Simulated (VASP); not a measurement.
Wanted: the native input for a VASP 6.6.1 run.

| Quantity | Value |
| --- | --- |
| Task | single point |
| Functional | LDA |
| Potentials or basis | VASP PAW LDA potentials, release 64 (Rb_sv) |
| Cutoff | 500 eV |
| k mesh | 7 × 7 × 7 |
| Occupations | fermi-dirac, width 0.08 eV |
| Spin | no spin polarisation |
| Dipole correction | no |
| Further INCAR settings | ALGO = Normal; EDIFF = 1e-06; NBANDS = 16 |

The structure of Rb lies in POSCAR:

```
Rb
1.0
    0.0000000000      4.4617593269      4.4617593269
    4.4617593269      0.0000000000      4.4617593269
    4.4617593269      4.4617593269      0.0000000000
Rb
2
Direct
   -0.1250000000     -0.1250000000     -0.1250000000
    0.1250000000      0.1250000000      0.1250000000
```

This isn't the form of Rb at room conditions, which is bcc.

These files were run (other wordings do the same):

INCAR

```
PREC     = Accurate       # precision mode
ENCUT    = 500            # plane-wave cutoff, eV
EDIFF    = 1E-6           # SCF threshold, eV
ISMEAR   = -1             # smearing method
SIGMA    = 0.08           # smearing width, eV
LREAL    = F              # projectors in reciprocal space
LASPH    = T              # aspherical terms in the spheres
NELM     = 120            # most SCF steps
ALGO     = Normal         # electronic algorithm
ISIF     = 2              # what is computed and relaxed
LWAVE    = F              # write WAVECAR
LCHARG   = F              # write CHGCAR
NBANDS   = 16             # bands
GGA_COMPAT= F
```

KPOINTS

```
Automatic mesh
0
Gamma
  7 7 7
```

Potentials or basis: VASP PAW LDA potentials, release 64 (Rb_sv).

Launch:

```bash
$ cat potpaw_LDA.64/Rb_sv/POTCAR > POTCAR
$ mpirun -np 1 vasp_std > vasp.out
```

It gave:

```
Pressure               : 0.6 GPa
Band gap on the k mesh : zero (bands 9 and 10 overlap by 0.13 eV)
```

Wall time 64 s on 1 thread of Intel(R) Xeon(R) Processor (Emerald Rapids) (shared host), peak memory 0.25 GiB.
